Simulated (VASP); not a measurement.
# Al3Ga13N16 (P1) in VASP: further runs

Al3Ga13N16 is run at these levels: PBEsol, HSE06; tasks: single point, relaxation of volume and atoms at fixed shape.

Everything below comes from runs of VASP 6.6.1. Logs are shortened: lines on timing, memory, paths and dates and some standing lists are left out, and cuts for length are marked.

## (1) The cell of the first run

The typed cell holds 64 atoms: a = 8.950 Å, b = 8.950 Å, c = 8.950 Å, α = 90.00°, β = 90.00°, γ = 90.00°.

## (2) Single point, PBEsol

File INCAR:

```
PREC = Accurate
ENCUT = 520
EDIFF = 1E-6
ISMEAR = -1
SIGMA = 0.05
LREAL = Auto
LASPH = T
NELM = 60
ALGO = Normal
ISIF = 2
LWAVE = F
LCHARG = F
GGA = PS
ISYM = 0
NBANDS = 296
LUSENCCL = F
```

File KPOINTS:

```
Automatic mesh
0
Gamma
  1 1 1
  0.25 0.25 0.25
```

File POSCAR:

```
Al3Ga13N16
1.0
    8.9503078265      0.0000000000      0.0000000000
    0.0000000000      8.9503078265      0.0000000000
    0.0000000000      0.0000000000      8.9503078265
Ga Al N
26 6 32
Direct
    0.9998270000      0.9990070000      0.9983210000
    0.9988660000      0.5009080000      0.9975420000
    0.9992740000      0.5006290000      0.5014390000
    0.4999490000      0.9997520000      0.9976300000
    0.5000550000      0.9998360000      0.5014400000
    0.5006860000      0.5002780000      0.5020620000
    0.2512100000      0.2505090000      0.9986300000
    0.2498990000      0.2496010000      0.5009080000
    0.2506530000      0.7492940000      0.9976110000
    0.2492450000      0.7506980000      0.5012950000
    0.7482510000      0.2515460000      0.9975950000
    0.7499390000      0.2499950000      0.5012760000
    0.7489190000      0.7484110000      0.9969840000
    0.7503450000      0.7499330000      0.5023380000
    0.2493420000      0.9997210000      0.2502750000
    0.2496950000      0.9991860000      0.7490710000
    0.2505980000      0.4999840000      0.2489110000
    0.2513330000      0.5009640000      0.7501440000
    0.7502760000      0.9999630000      0.2501080000
    0.7497610000      0.9990900000      0.7488500000
    0.7490030000      0.5003680000      0.2488320000
    0.9995190000      0.2494530000      0.2501830000
    0.9992570000      0.2500330000      0.7486780000
    0.9998160000      0.7504530000      0.2500870000
    0.4997990000      0.2507880000      0.2489510000
    0.5001510000      0.7490680000      0.2488390000
    0.9994080000      0.9990240000      0.5004710000
    0.5004440000      0.4996040000      0.9968610000
    0.7480620000      0.5002880000      0.7501440000
    0.9985230000      0.7494740000      0.7489610000
    0.5003640000      0.2510250000      0.7501530000
    0.5002250000      0.7483840000      0.7499070000
    0.1252400000      0.1249340000      0.1235710000
    0.1217100000      0.1218390000      0.6218040000
    0.1246320000      0.6252280000      0.1239110000
    0.1226860000      0.6275480000      0.6283180000
    0.6250100000      0.1248270000      0.1239420000
    0.6222110000      0.1279520000      0.6282200000
    0.6217640000      0.6215200000      0.1205090000
    0.6253120000      0.6255540000      0.6308470000
    0.3783120000      0.3784720000      0.1208780000
    0.3773220000      0.3722080000      0.6277870000
    0.3744200000      0.8751800000      0.1240810000
    0.3783130000      0.8714400000      0.6281950000
    0.8746000000      0.3749710000      0.1239420000
    0.8712850000      0.3784710000      0.6282010000
    0.8737550000      0.8738950000      0.1234220000
    0.8806710000      0.8754110000      0.6251420000
    0.3752040000      0.1249630000      0.3747930000
    0.3774270000      0.1276880000      0.8708690000
    0.3746820000      0.6249440000      0.3759310000
    0.3811140000      0.6251700000      0.8745830000
    0.8773120000      0.1221870000      0.3786690000
    0.8740810000      0.1249860000      0.8743530000
    0.8740660000      0.6249740000      0.3747650000
    0.8742010000      0.6246610000      0.8676680000
    0.1249420000      0.3754640000      0.3753840000
    0.1250650000      0.3749850000      0.8737870000
    0.1221760000      0.8777430000      0.3779670000
    0.1219340000      0.8712080000      0.8710270000
    0.6250050000      0.3750800000      0.3751820000
    0.6218290000      0.3782460000      0.8709570000
    0.6250340000      0.8742980000      0.3754210000
    0.6219350000      0.8719180000      0.8706960000
```

Potentials or basis: VASP PAW PBE potentials, release 64 (Ga_d, Al, N).

On the command line:

```bash
cat potpaw_PBE.64/Ga_d/POTCAR potpaw_PBE.64/Al/POTCAR potpaw_PBE.64/N/POTCAR > POTCAR
mpirun -np 1 vasp_std > vasp.out
```

OUTCAR:

```text
PREC = Accurate
   ENCUT = 520
   EDIFF = 1E-6
   ISMEAR = -1
   LREAL = Auto
   LASPH = T
   NELM = 60
   ISIF = 2
   GGA = PS
   ISYM = 0

 ion  position               nearest neighbor table
   1  1.000  0.999  0.998-  54 1.94  47 1.94  33 1.95  60 1.95
   2  0.999  0.501  0.998-  58 1.94  35 1.95  45 1.95  56 1.96
   3  0.999  0.501  0.501-  55 1.94  57 1.95  46 1.95  36 1.95  30 3.14
   4  0.500  1.000  0.998-  37 1.95  43 1.95  64 1.95  50 1.95
   5  0.500  1.000  0.501-  63 1.95  49 1.95  44 1.95  38 1.95
   6  0.501  0.500  0.502-  61 1.95  51 1.95  42 1.95  40 1.96  29 3.14  32 3.14
   7  0.251  0.251  0.999-  58 1.94  33 1.95  50 1.95  41 1.95
   8  0.250  0.250  0.501-  49 1.94  57 1.94  42 1.95  34 1.95
   9  0.251  0.749  0.998-  43 1.94  35 1.95  60 1.95  52 1.95
  10  0.249  0.751  0.501-  51 1.95  36 1.95  44 1.95  59 1.95
  11  0.748  0.252  0.998-  54 1.94  45 1.94  37 1.94  62 1.96  31 3.13  28 3.14  29 3.14
  12  0.750  0.250  0.501-  61 1.94  38 1.95  46 1.95  53 1.95
  13  0.749  0.748  0.997-  47 1.95  64 1.95  39 1.95  56 1.96  29 3.13  32 3.14
  14  0.750  0.750  0.502-  55 1.94  63 1.95  40 1.95  48 1.96  30 3.13
  15  0.249  1.000  0.250-  49 1.94  43 1.94  33 1.94  59 1.95
  16  0.250  0.999  0.749-  44 1.95  60 1.95  34 1.95  50 1.95
  17  0.251  0.500  0.249-  51 1.94  35 1.94  57 1.95  41 1.95
  18  0.251  0.501  0.750-  58 1.94  36 1.95  42 1.95  52 1.96  28 3.14  32 3.14
  19  0.750  1.000  0.250-  63 1.94  47 1.94  37 1.94  53 1.95
  20  0.750  0.999  0.749-  54 1.94  64 1.95  38 1.95  48 1.96
  21  0.749  0.500  0.249-  55 1.94  61 1.94  45 1.94  39 1.95
  22  1.000  0.249  0.250-  57 1.95  45 1.95  33 1.95  53 1.95
  23  0.999  0.250  0.749-  58 1.94  54 1.94  46 1.95  34 1.95
  24  1.000  0.750  0.250-  55 1.94  47 1.94  35 1.94  59 1.95
  25  0.500  0.251  0.249-  61 1.94  37 1.94  49 1.94  41 1.95
  26  0.500  0.749  0.249-  43 1.95  63 1.95  51 1.95  39 1.95
  27  0.999  0.999  0.500-  34 1.89  59 1.89  53 1.90  48 1.90  30 3.15
  28  0.500  0.500  0.997-  39 1.90  52 1.90  41 1.90  62 1.91  29 3.13  31 3.13  32 3.14  18 3.14
                            11 3.14
  29  0.748  0.500  0.750-  46 1.90  40 1.90  56 1.90  62 1.91  28 3.13  13 3.13   6 3.14  32 3.14
                            11 3.14  31 3.15  30 3.16
  30  0.999  0.749  0.749-  36 1.90  60 1.90  48 1.90  56 1.90  14 3.13   3 3.14  27 3.15  29 3.16

  31  0.500  0.251  0.750-  42 1.89  38 1.90  50 1.90  62 1.91  28 3.13  11 3.13  29 3.15
  32  0.500  0.748  0.750-  64 1.89  44 1.89  40 1.90  52 1.90  28 3.14  13 3.14  29 3.14   6 3.14
                            18 3.14
  33  0.125  0.125  0.124-  15 1.94   7 1.95   1 1.95  22 1.95
  34  0.122  0.122  0.622-  27 1.89   8 1.95  23 1.95  16 1.95
  35  0.125  0.625  0.124-  17 1.94  24 1.94   9 1.95   2 1.95
  36  0.123  0.628  0.628-  30 1.90  10 1.95  18 1.95   3 1.95
  37  0.625  0.125  0.124-  25 1.94  19 1.94  11 1.94   4 1.95
  38  0.622  0.128  0.628-  31 1.90  12 1.95   5 1.95  20 1.95
[... 24 lines left out ...]
  63  0.625  0.874  0.375-  19 1.94   5 1.95  14 1.95  26 1.95
  64  0.622  0.872  0.871-  32 1.89  13 1.95   4 1.95  20 1.95

IMPORTANT INFORMATION: All symmetrisations will be switched off!
NOSYMM: (Re-)initialisation of all symmetry stuff for point group C_1.

----------------------------------------------------------------------------------------

                                     Primitive cell

  volume of cell :     716.9914

  direct lattice vectors                    reciprocal lattice vectors
     8.950307826  0.000000000  0.000000000     0.111728001  0.000000000  0.000000000
     0.000000000  8.950307826  0.000000000     0.000000000  0.111728001  0.000000000
     0.000000000  0.000000000  8.950307826     0.000000000  0.000000000  0.111728001

  length of vectors
     8.950307826  8.950307826  8.950307826     0.111728001  0.111728001  0.111728001

  position of ions in fractional coordinates (direct lattice)
     0.999827000  0.999007000  0.998321000
     0.998866000  0.500908000  0.997542000
     0.999274000  0.500629000  0.501439000
     0.499949000  0.999752000  0.997630000
     0.500055000  0.999836000  0.501440000
     0.500686000  0.500278000  0.502062000
[... 56 lines left out ...]
     0.625034000  0.874298000  0.375421000
     0.621935000  0.871918000  0.870696000

  ion indices of the primitive-cell ions
   primitive index   ion index
                 1           1
                 2           2
                 3           3
                 4           4
                 5           5
                 6           6
[... 56 lines left out ...]
                63          63
                64          64

----------------------------------------------------------------------------------------

 KPOINTS: Automatic mesh

Automatic generation of k-mesh.
 Grid dimensions read from file:
 generate k-points for:    1    1    1

 Generating k-lattice:

  Cartesian coordinates                     Fractional coordinates (reciprocal lattice)
     0.111728001  0.000000000  0.000000000     1.000000000  0.000000000  0.000000000
     0.000000000  0.111728001  0.000000000     0.000000000  1.000000000  0.000000000
     0.000000000  0.000000000  0.111728001     0.000000000  0.000000000  1.000000000

  Length of vectors
     0.111728001  0.111728001  0.111728001

  Shift w.r.t. Gamma in fractional coordinates (k-lattice)
     0.250000000  0.250000000  0.250000000

 Subroutine IBZKPT returns following result:
 ===========================================

 Found      4 irreducible k-points:

 Following reciprocal coordinates:
            Coordinates               Weight
  0.250000  0.250000  0.250000      2.000000
 -0.250000  0.250000  0.250000      2.000000
 -0.250000 -0.250000  0.250000      2.000000
  0.250000 -0.250000  0.250000      2.000000
   k-points           NKPTS =      4   k-points in BZ     NKDIM =      4   number of bands    NBANDS=    296
   number of dos      NEDOS =    301   number of ions     NIONS =     64
   total plane-waves  NPLWV = 343000
   dimension x,y,z NGX =    70 NGY =   70 NGZ =   70
   dimension x,y,z NGXF=   140 NGYF=  140 NGZF=  140
   ions per type =              26   6  32
   NGX,Y,Z   is equivalent  to a cutoff of  13.00, 13.00, 13.00 a.u.
   NGXF,Y,Z  is equivalent  to a cutoff of  26.00, 26.00, 26.00 a.u.
 SYSTEM =  unknown system
   PREC   = accura    normal or accurate (medium, high low for compatibility)
   ISTART =      0    job   : 0-new  1-cont  2-samecut
   ICHARG =      2    charge: 1-file 2-atom 10-const
   ISPIN  =      1    spin polarized calculation?
   LNONCOLLINEAR =      F non collinear calculations
   LSORBIT =      F    spin-orbit coupling
   LASPH  =      T    aspherical Exc in radial PAW
   ENCUT  =  520.0 eV  38.22 Ry    6.18 a.u.  16.64 16.64 16.64*2*pi/ulx,y,z
   NELM   =     60;   NELMIN=  2; NELMDL= -5     # of ELM steps
   EDIFF  = 0.1E-05   stopping-criterion for ELM
   LREAL  =      T    real-space projection
   EDIFFG = 0.1E-04   stopping-criterion for IOM
   NSW    =      0    number of steps for IOM
   IBRION =     -1    ionic relax: 0-MD 1-quasi-New 2-CG
   NFREE  =      0    steps in history (QN), initial steepest desc. (CG)
   ISIF   =      2    stress and relaxation
   ISYM   =      0    0-nonsym 1-usesym 2-fastsym
   POTIM  = 0.5000    time-step for ionic-motion
   TEBEG  =    0.0;   TEEND  =   0.0 temperature during run
   PSTRESS=    0.0 pullay stress
   NELECT =     516.0000    total number of electrons
   NUPDOWN=      -1.0000    fix difference up-down
   EMIN   =  10.00;   EMAX   =-10.00  energy-range for DOS
   EFERMI =   0.00;   METHOD = LEGACY
   ISMEAR =    -1;   SIGMA  =   0.05  broadening in eV -4-tet -1-fermi 0-gaus
   EFERMI_NEDOS =   21; number of points for ismear=-14 and -15
   IALGO  =     38    algorithm
   IMIX   =      4    mixing-type and parameters
     AMIX     =   0.40;   BMIX     =  1.00
     AMIX_MAG =   1.60;   BMIX_MAG =  1.00
  volume/ion in A,a.u.               =      11.20        75.60
  Fermi-wavevector in a.u.,A,eV,Ry     =   1.467079  2.772377 29.284092  2.152320
  Thomas-Fermi vector in A             =   2.582740
   LORBIT       =      0    0 simple, 1 ext, 2 COOP (PROOUT), +10 PAW based schemes
   GGA     = PS    functional components
   LHFCALC =     F    Hartree Fock is set to
   AEXX    =    0.0000 exact exchange contribution
   IVDW    =     0    specifies the selected vdW correction
   LEPSILON=     F    determine dielectric tensor
   LRPA    =     F    only Hartree local field effects (RPA)
 non-spin polarized calculation
  energy-cutoff  :      520.00
  volume of cell :      716.99
 maximum number of plane-waves:     19309
 NGX is ok and might be reduce to    70

 number of electron     516.0000155 magnetization

 Free energy of the ion-electron system (eV)
  ---------------------------------------------------
  ext. energy  EPLUGINS =         0.00000000
  ---------------------------------------------------
  free energy    TOTEN  =      -434.78758138 eV

  energy without entropy =     -434.78758138  energy(sigma->0) =     -434.78758138

 E-fermi :   6.4277     XC(G=0): -11.7921

 val. band max:        5.1996809054   @ k =  -0.2500   0.2500   0.2500
 cond. band min:       8.5227895973   @ k =  -0.2500   0.2500   0.2500
 fundamental gap:      3.3231086919
 Fermi energy:         6.4277096876

 k-point     1 :       0.2500    0.2500    0.2500
  band No.  band energies     occupation
      1     -10.3002      2.00000
      2      -9.9321      2.00000
      3      -9.9117      2.00000
      4      -9.8918      2.00000
      5      -9.7050      2.00000
      6      -9.6825      2.00000
[... 1081 lines left out ...]
    269      10.3151      0.00000
    270      10.6206      0.00000
 [bands above 270 left out]

------------------------ aborting loop because EDIFF is reached ----------------------------------------

  FORCE on cell =-STRESS in cart. coord.  units (eV):
  Direction    XX          YY          ZZ          XY          YZ          ZX
  --------------------------------------------------------------------------------------
  -------------------------------------------------------------------------------------
  Total       -0.8527425     -0.6997515     -0.9316964     -0.0125366     -0.0382834     -0.0421335
  in kB       -1.9055246     -1.5636534     -2.0819538     -0.0280141     -0.0855475     -0.0941508
  external PRESSURE =      -1.8503773 kB  Pullay stress =       0.0000000 kB

 VOLUME and BASIS-vectors are now :
 -----------------------------------------------------------------------------
  energy-cutoff  :      520.00
  volume of cell :      716.99
      direct lattice vectors                 reciprocal lattice vectors
     8.950307826  0.000000000  0.000000000     0.111728001  0.000000000  0.000000000
     0.000000000  8.950307826  0.000000000     0.000000000  0.111728001  0.000000000
     0.000000000  0.000000000  8.950307826     0.000000000  0.000000000  0.111728001

 POSITION                                       TOTAL-FORCE (eV/Angst)
 -----------------------------------------------------------------------------------
      8.94876      8.94142      8.93528        -0.007336     -0.001797     -0.003198
      8.94016      4.48328      8.92831         0.003847     -0.014469     -0.002517
      8.94381      4.48078      4.48803        -0.001580      0.001742     -0.003723
      4.47470      8.94809      8.92910        -0.003515     -0.006663      0.000662
      4.47565      8.94884      4.48804        -0.005136      0.002795     -0.006615
      4.48129      4.47764      4.49361        -0.002812     -0.002196     -0.001828
[... 56 lines left out ...]
      5.59425      7.82524      3.36013         0.007287      0.007154      0.005240
      5.56651      7.80393      7.79300         0.019124      0.017308      0.020290
 -----------------------------------------------------------------------------------
    total drift:                                0.006637     -0.001533     -0.008971

  FREE ENERGIE OF THE ION-ELECTRON SYSTEM (eV)
  ---------------------------------------------------
  free  energy   TOTEN  =      -434.7875813769 eV

  energy  without entropy=     -434.7875813768  energy(sigma->0) =     -434.78758138
```

Wall time 4.3 min (1 × NVIDIA H100 80GB with 1 thread of AMD EPYC 7R13 (Zen 3), shared host); peak memory 1.9 GiB.

Results:

```yaml
Free_energy: -434.7876 eV
Pressure: -0.2 GPa
Largest_force: 0.054 eV/Å
Band_gap_on_the_k_mesh: 3.32 eV
```

Forces in eV/Å, atoms in the order of the input:
```
Ga  -0.007 -0.002 -0.003
Ga   0.004 -0.014 -0.003
Ga  -0.002  0.002 -0.004
Ga  -0.004 -0.007  0.001
Ga  -0.005  0.003 -0.007
Ga  -0.003 -0.002 -0.002
Ga  -0.003  0.005 -0.002
Ga   0.001 -0.007  0.001
Ga  -0.011  0.000  0.000
Ga   0.010 -0.008  0.001
Ga   0.002 -0.016  0.004
Ga  -0.007  0.006 -0.001
Ga  -0.016 -0.006 -0.007
Ga   0.010  0.004 -0.008
Ga   0.001  0.000 -0.004
Ga   0.000  0.003 -0.011
Ga  -0.006 -0.007  0.000
Ga   0.008 -0.005  0.001
Ga   0.004  0.000  0.005
Ga  -0.011  0.001 -0.001
Ga  -0.005 -0.009 -0.002
Ga  -0.003 -0.003 -0.003
Ga   0.000 -0.007 -0.007
Ga  -0.002  0.002  0.002
Ga  -0.007 -0.008  0.000
Ga  -0.008 -0.004  0.000
Al   0.016  0.026  0.020
Al   0.000  0.027  0.021
Al   0.033  0.024  0.018
Al   0.033  0.020  0.016
Al   0.028  0.022  0.015
Al   0.013  0.035  0.010
N    0.003  0.003  0.006
N    0.012  0.017  0.017
N    0.004  0.007  0.003
N   -0.020 -0.010 -0.012
N    0.006  0.008  0.003
N   -0.009 -0.014 -0.007
N    0.027  0.010  0.014
N   -0.031 -0.036 -0.018
N   -0.006 -0.016 -0.017
N   -0.015 -0.013 -0.005
N    0.001  0.006  0.001
N   -0.008 -0.017 -0.007
N    0.001  0.007  0.000
N   -0.015 -0.010 -0.008
N    0.007  0.003  0.004
N   -0.025 -0.037 -0.030
N    0.005  0.003  0.001
N   -0.011 -0.007 -0.009
N    0.005  0.011  0.003
N   -0.016 -0.033 -0.038
N   -0.003 -0.018 -0.015
N    0.003  0.004  0.005
N    0.007  0.007  0.006
N    0.003  0.000  0.001
N    0.005  0.007  0.000
N    0.004  0.008  0.010
N   -0.019 -0.009 -0.013
N    0.010  0.017  0.031
N    0.009  0.007  0.006
N   -0.021 -0.008 -0.009
N    0.007  0.007  0.005
N    0.019  0.017  0.020
```

Caveat: the PAW data sets were made with another functional, which shifts forces and pressure a little; a shifted mesh leaves out Γ, where band edges can lie. A k mesh can miss the band edges.

(Part 1 of 2 ends here.)
